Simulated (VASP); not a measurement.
Crystal: Zn2BF.

```
CELL_PARAMETERS angstrom
1.98571 -2.30156 0.00000
1.98571 2.30156 0.00000
0.00000 0.00000 5.21931
ATOMIC_POSITIONS crystal
Zn 0.00000 0.50000 0.00000
Zn 0.50000 0.00000 0.00000
B 0.00000 0.00000 0.50000
F 0.00000 0.00000 0.00000
```

The cell was generated, and may not be a known phase.

* Program: VASP 6.6.1
* Task: relaxation of cell and atoms
* Functional: PBE
* Potentials or basis: VASP PAW PBE potentials, release 64 (Zn, B, F)
* Cutoff: 600 eV
* k mesh: 5 × 5 × 3
* Occupations: gaussian, width 0.15 eV
* Spin: no spin polarisation

At the start: pressure 158.4 GPa; volume 11.93 Å³/atom.

Where does the relaxation end?

Over 13 steps the energy falls by 4117.0 meV/atom and the volume is 18.75 Å³/atom (+57.2 %); space group Cmmm (No. 65, to 0.1 Å) before and after.

Step by step:
```
step  energy change (eV)  largest force (eV/Å)  pressure (GPa)  volume (Å³)
   1              0.0000                0.0000          158.41        47.71
   2             -2.4653                0.0000          -41.62       162.44
   3            -15.9118                0.0000           -7.38        95.77
   4            -16.0759                0.0000           -5.22        92.07
   5            -16.1674                0.0000           -1.26        86.63
   6            -16.1663                0.0000           -1.99        87.52
   7            -16.2493                0.0000           -1.63        85.33
   8            -16.4292                0.0000           -0.27        78.60
   9            -16.1821                0.0000            6.42        64.61
  10            -16.4619                0.0000            0.64        75.44
  11            -16.4638                0.0000            0.99        74.37
  12            -16.4609                0.0000           -1.23        75.86
  13            -16.4679                0.0000            0.01        75.02
```

Final structure:
```
CELL_PARAMETERS angstrom
2.55562 -3.35641 0.00000
2.55562 3.35641 0.00000
0.00000 0.00000 4.37288
ATOMIC_POSITIONS crystal
Zn 0.00000 0.50000 0.00000
Zn 0.50000 0.00000 0.00000
B 0.00000 0.00000 0.50000
F 0.00000 0.00000 0.00000
```

Caveat: the k points lie up to 0.48 Å⁻¹ apart in the final cell, too coarse for converged energies and pressures of a metal; the volume moved by over 15 % at a fixed basis, so the end points are rough.

Time and hardware: the PBE cell relaxation behind this (4 atoms in its input) took 4.8 min of wall time on one MPI rank of Intel Xeon (Emerald Rapids). Launch command: `mpirun -np 1 vasp_std > vasp.out`. The host was shared with other jobs, which can slow a run.
